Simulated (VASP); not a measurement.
# SiB in VASP: notebook, part 2 of 2

VASP 6.6.1. Earlier steps stand in the parts before.

## 3. Relaxation of cell and atoms, PBE

File INCAR:

```
PREC = Accurate ; ENCUT = 500
EDIFF = 1E-7 ; ISMEAR = 0
SIGMA = 0.2 ; LREAL = False
LASPH = True ; NELM = 120
ALGO = Normal ; ISIF = 3
LWAVE = False ; LCHARG = False
GGA = PE ; IBRION = 2
NSW = 36 ; EDIFFG = -0.08
GGA_COMPAT = False ; NELMIN = 4
```

File KPOINTS:

```
Automatic mesh
0
Gamma
  8 8 5
```

File POSCAR:

```
SiB
1.0
    1.4369023000     -2.0072639900      0.0000000000
    1.4369023000      2.0072639900      0.0000000000
    0.0000000000      0.0000000000      4.0485546100
Si B
1 1
Direct
    0.0000000000      0.0000000000      0.0000000000
    0.5000000000      0.5000000000      0.5000000000
```

Potentials or basis: VASP PAW PBE potentials, release 64 (Si, B).

Run with:

```bash
> cat potpaw_PBE.64/Si/POTCAR potpaw_PBE.64/B/POTCAR > POTCAR
> mpirun -np 1 vasp_std > vasp.out
```

OUTCAR:

```text
PREC = Accurate
   ENCUT = 500
   EDIFF = 1E-7
   ISMEAR = 0
   LREAL = False
   LASPH = True
   NELM = 120
   ISIF = 3
   GGA = PE
   IBRION = 2
   NSW = 36
   EDIFFG = -0.08
   NELMIN = 4

 ion  position               nearest neighbor table
   1  0.000  0.000  0.000-   2 2.48   2 2.48   2 2.48   2 2.48
   2  0.500  0.500  0.500-   1 2.48   1 2.48   1 2.48   1 2.48

  LATTYP: Found a base centered orthorhombic cell.
 ALAT       =     2.8738046000
 B/A-ratio  =     1.3969383931
 C/A-ratio  =     1.4087786657

  Lattice vectors:

 A1 = (   1.4369023000,  -2.0072639900,   0.0000000000)
 A2 = (   1.4369023000,   2.0072639900,   0.0000000000)
 A3 = (   0.0000000000,   0.0000000000,   4.0485546100)

Analysis of symmetry for initial positions (statically):
=====================================================================
 Subroutine PRICEL returns:
[... 527 lines left out ...]
[... ionic steps 4 to 12 ...]

--------------------------------------- Ionic step       13  -------------------------------------------

 number of electron       7.0000001 magnetization

------------------------ aborting loop because EDIFF is reached ----------------------------------------
[... 67 lines left out ...]
--------------------------------------- Ionic step       15  -------------------------------------------

 number of electron       7.0000001 magnetization

 Free energy of the ion-electron system (eV)
  ---------------------------------------------------
  ext. energy  EPLUGINS =         0.00000000
  ---------------------------------------------------
  free energy    TOTEN  =       -10.21102000 eV

  energy without entropy =      -10.20219807  energy(sigma->0) =      -10.20660903

 E-fermi :   8.8783     XC(G=0): -11.5250

 val. band max:        8.8361219357   @ k =   0.3750   0.3750   0.2000
 cond. band min:       9.1011306812   @ k =   0.2500   0.1250   0.4000
 fundamental gap:      0.2650087455
 Fermi energy:         8.8783147102

 k-point     1 :       0.0000    0.0000    0.0000
  band No.  band energies     occupation
      1      -5.8036      2.00000
      2       7.5540      2.00000
      3       9.3222      0.00170
      4      11.9264      0.00000
      5      13.6726      0.00000
      6      16.1779      0.00000
      7      16.6671      0.00000
[... 259 lines left out ...]
  FREE ENERGIE OF THE ION-ELECTRON SYSTEM (eV)
  ---------------------------------------------------
  free  energy   TOTEN  =       -10.2110200017 eV

  energy  without entropy=      -10.2021980664  energy(sigma->0) =      -10.20660903

 reached required accuracy - stopping structural energy minimisation
```

OSZICAR:

```text
N       E                     dE             d eps       ncg     rms          rms(c)
DAV:   1     0.196472223276E+01    0.19647E+01   -0.28439E+03   910   0.713E+02
DAV:   2    -0.912687721014E+01   -0.11092E+02   -0.10425E+02  1330   0.799E+01
DAV:   3    -0.926227159387E+01   -0.13539E+00   -0.12852E+00  1127   0.998E+00
DAV:   4    -0.926366289419E+01   -0.13913E-02   -0.13193E-02  1365   0.602E-01
[... 127 lines left out ...]
DAV:   1    -0.102112348816E+02   -0.11690E-02   -0.16392E-02  1162   0.110E+00    0.760E-02
DAV:   2    -0.102110759477E+02    0.15893E-03   -0.56279E-04  1106   0.198E-01    0.412E-02
DAV:   3    -0.102110226150E+02    0.53333E-04   -0.14863E-04  1169   0.751E-02    0.106E-02
DAV:   4    -0.102110200208E+02    0.25942E-05   -0.14009E-05   987   0.290E-02    0.249E-03
DAV:   5    -0.102110200017E+02    0.19082E-07   -0.37789E-07  1064   0.495E-03
  15 F= -.10211020E+02 E0= -.10206609E+02  d E =-.410265E-02
```

CONTCAR:

```text
SiB
   1.00000000000000
     1.5543568159979366   -2.3436787482546984    0.0000000000000000
     1.5543568159979366    2.3436787482546984    0.0000000000000000
     0.0000000000000000    0.0000000000000000    2.9294484595991364
  Si              B
     1     1
Direct
     0.0000000000000000    0.0000000000000000    0.0000000000000000
     0.5000000000000000    0.5000000000000000    0.5000000000000000

  0.00000000E+00  0.00000000E+00  0.00000000E+00
  0.00000000E+00  0.00000000E+00  0.00000000E+00
```

Run time: 2.3 min. Hardware: 1 thread of Intel Xeon (Emerald Rapids), shared host; peak memory 0.13 GiB.

Results:

- Free energy: -10.2110 eV
- Relaxed volume: 10.67 Å³/atom
- Relaxed cell: a = 2.812 Å, b = 2.812 Å, c = 2.929 Å, α = 90.00°, β = 90.00°, γ = 112.89°
- Space group after relaxing (to 0.1 Å): Cmmm (No. 65)
- Energy gained by relaxing: 492.0 meV/atom
- Ionic steps: 15
- Pressure after relaxing: 0.4 GPa
- Band gap on the k mesh: zero (an odd number of electrons rules out a gap without spin polarisation)

The path:
| step | energy change (eV) | largest force (eV/Å) | pressure (GPa) | volume (Å³) |
| --- | --- | --- | --- | --- |
| 1 | 0.0000 | 0.0000 | -9.80 | 23.35 |
| 2 | -0.2913 | 0.0000 | -1.43 | 20.96 |
| 3 | -0.3777 | 0.0000 | 6.22 | 19.87 |
| 4 | -0.3926 | 0.0000 | 29.18 | 17.71 |
| 5 | -0.4375 | 0.0000 | 14.66 | 18.91 |
| 6 | -0.5840 | 0.0000 | 15.97 | 18.77 |
| 7 | -0.6848 | 0.0000 | 31.11 | 18.28 |
| 8 | -0.7096 | 0.0000 | 24.04 | 18.50 |
| 9 | -0.7163 | 0.0000 | 27.05 | 18.41 |
| 10 | -0.9259 | 0.0000 | 11.03 | 20.03 |
| 11 | -0.9790 | 0.0000 | 0.37 | 21.45 |
| 12 | -0.9798 | 0.0000 | 1.23 | 21.32 |
| 13 | -0.9799 | 0.0000 | 1.70 | 21.25 |
| 14 | -0.9831 | 0.0000 | 0.97 | 21.30 |
| 15 | -0.9840 | 0.0000 | 0.41 | 21.34 |

Final structure:
```
CELL_PARAMETERS angstrom
1.55436 -2.34368 0.00000
1.55436 2.34368 0.00000
0.00000 0.00000 2.92945
ATOMIC_POSITIONS crystal
Si 0.00000 0.00000 0.00000
B 0.50000 0.50000 0.50000
```

Caveat: a cell axis changed by over 15 % at a fixed basis, so the end point is rough; an odd number of electrons without spin polarisation forces a metal; a magnetic or distorted state may lie lower.

## 4. Relaxation of cell and atoms, PBE

File INCAR:

```
PREC     = Accurate       # precision mode
ENCUT    = 500            # plane-wave cutoff, eV
EDIFF    = 1E-7           # SCF threshold, eV
ISMEAR   = 0              # smearing method
SIGMA    = 0.2            # smearing width, eV
LREAL    = F              # projectors in reciprocal space
LASPH    = T              # aspherical terms in the spheres
NELM     = 120            # most SCF steps
ALGO     = Normal         # electronic algorithm
ISIF     = 3              # what is computed and relaxed
LWAVE    = F              # write WAVECAR
LCHARG   = F              # write CHGCAR
GGA      = PE             # functional
IBRION   = 2              # ionic algorithm
NSW      = 36             # ionic steps
EDIFFG   = -0.08          # ionic threshold
GGA_COMPAT= F            
NELMIN   = 4
```

File KPOINTS:

```
regular mesh
0
Gamma
  5 5 7
```

File POSCAR:

```
SiB
1.0
    2.6250855200     -3.8311848400      0.0000000000
    2.6250855200      3.8311848400      0.0000000000
    0.0000000000      0.0000000000      2.8193146700
Si B
2 2
Direct
    0.6623709300      0.6623709300      0.0000000000
    0.3376290700      0.3376290700      0.0000000000
    0.0000000000      0.5000000000      0.0000000000
    0.5000000000      0.0000000000      0.0000000000
```

Run with:

```bash
> cat potpaw_PBE.64/Si/POTCAR potpaw_PBE.64/B/POTCAR > POTCAR
> mpirun -np 1 vasp_std > vasp.out
```

It took 4.7 min on 1 thread of Intel Xeon 8481C, shared host; peak memory 0.19 GiB.

Results (log left out):

```
Free energy                           : -19.8526 eV
Relaxed volume                        : 11.98 Å³/atom
Relaxed cell                          : a = 4.766 Å, b = 4.766 Å, c = 2.430 Å, α = 90.00°, β = 90.00°, γ = 119.75°
Space group after relaxing (to 0.1 Å) : P4/mmm (No. 123)
Energy gained by relaxing             : 1236.5 meV/atom
Ionic steps                           : 27
Pressure after relaxing               : -0.3 GPa
Largest force after relaxing          : 0.020 eV/Å
Band gap on the k mesh                : zero (bands 7 and 8 overlap by 3.48 eV)
```

Forces in eV/Å, atoms in the order of the input:
```
Si  -0.020  0.000  0.000
Si   0.020  0.000  0.000
B    0.000  0.000  0.000
B    0.000  0.000  0.000
```

Stress tensor (GPa, compression positive):
```
-0.63  0.00  0.00
 0.00  0.02  0.00
 0.00  0.00 -0.40
```

Step by step:
```
step  energy change (eV)  largest force (eV/Å)  pressure (GPa)  volume (Å³)
   1              0.0000               20.9297           29.29        56.71
   2             -3.9773                2.5744           -6.95        76.79
   3             -4.1807                1.1609           -7.24        75.53
   4             -4.2316                0.6506           -7.26        74.93
   5             -4.2670                0.0222           -7.17        73.89
   6             -3.8296                0.7436           -5.46        65.51
   7             -3.8702                0.0942           -5.28        62.84
   8             -4.1046                0.5943           -3.24        59.80
   9             -4.1797                0.0200           -0.52        58.26
  10             -4.1798                0.2048           -1.08        58.49
  11             -4.1806                0.1283           -0.84        58.38
  12             -4.3507                0.0814           -4.36        57.89
  13             -4.3807                0.0024           -5.66        57.63
  14             -4.3897                0.1275           -7.70        57.03
  15             -4.4755                0.4061           -3.64        53.76
  16             -4.4796                0.4849           -2.41        52.98
  17             -4.5353                0.5367           -1.33        52.16
  18             -4.6129                0.7500            2.82        50.07
  19             -4.6439                0.7911            2.40        49.91
  20             -4.7305                0.8547            1.47        49.41
  21             -4.8109                0.5284            1.98        48.32
  22             -4.8665                0.0312           -0.08        48.43
  23             -4.8680                0.1528           -0.39        48.45
  24             -4.9123                0.1051           -0.86        48.37
  25             -4.9445                0.0413           -1.15        48.23
  26             -4.9446                0.0379           -1.14        48.22
  27             -4.9460                0.0202           -0.34        47.93
```

Final structure:
```
Si B
1.0
     2.39186   -4.12237    0.00000
     2.39186    4.12237    0.00000
     0.00000    0.00000    2.43031
Si B
2 2
Direct
  0.75021 0.75021 0.00000
  0.24979 0.24979 0.00000
  0.00000 0.50000 0.00000
  0.50000 0.00000 0.00000
```

Levels at points of the mesh, in eV from the Fermi level:
| k point | band 3 | band 4 | band 5 | band 6 | band 7 | band 8 | band 9 | band 10 | band 11 |
| --- | --- | --- | --- | --- | --- | --- | --- | --- | --- |
| (0.00, 0.00, 0.00) | -6.10 | -6.04 | -5.32 | -5.16 | -3.94 | 4.96 | 6.39 | 6.93 | 8.73 |

Caveat: the volume moved by over 15 % at a fixed basis, so the end points are rough.

## 5. Overview

| cell | k mesh | gap on the mesh (eV) | pressure (GPa) | relaxed volume (Å³/atom) | largest force (eV/Å) |
| --- | --- | --- | --- | --- | --- |
| relaxed from a = 3.589, b = 3.793, c = 4.158 Å, 4 atoms, atomic positions A | 6 × 5 × 5 | none | 0.2 | 11.93 | 0.06 |
| relaxed from a = 2.469, b = 2.469, c = 4.049 Å, angles 90.0, 90.0, 108.8°, 2 atoms, atomic positions B | 8 × 8 × 5 | none | 0.4 | 10.67 | - |
| relaxed from a = 4.644, b = 4.644, c = 2.819 Å, angles 90.0, 90.0, 111.2°, 4 atoms, atomic positions C | 5 × 5 × 7 | none | -0.3 | 11.98 | 0.02 |

Alike in all rows: task relaxation of cell and atoms; level PBE; potentials or basis VASP PAW PBE potentials, release 64 (Si, B); no spin polarisation; cutoff (eV) 500; smearing gaussian 0.2 eV.

Caveats: the volume moved by over 15 % at a fixed basis, so the end points are rough (at least some runs); the relaxation stopped at a loose force limit of 0.08 eV/Å, so its end isn't a converged minimum (at least some runs); a cell axis changed by over 15 % at a fixed basis, so the end point is rough (at least some runs); an odd number of electrons without spin polarisation forces a metal (at least some runs); a magnetic or distorted state may lie lower (at least some runs).

Total energies depend on the potentials used, so only differences within one code and one set of settings carry meaning.

The gap in the log of VASP goes by the Fermi energy; the results here count the filled bands.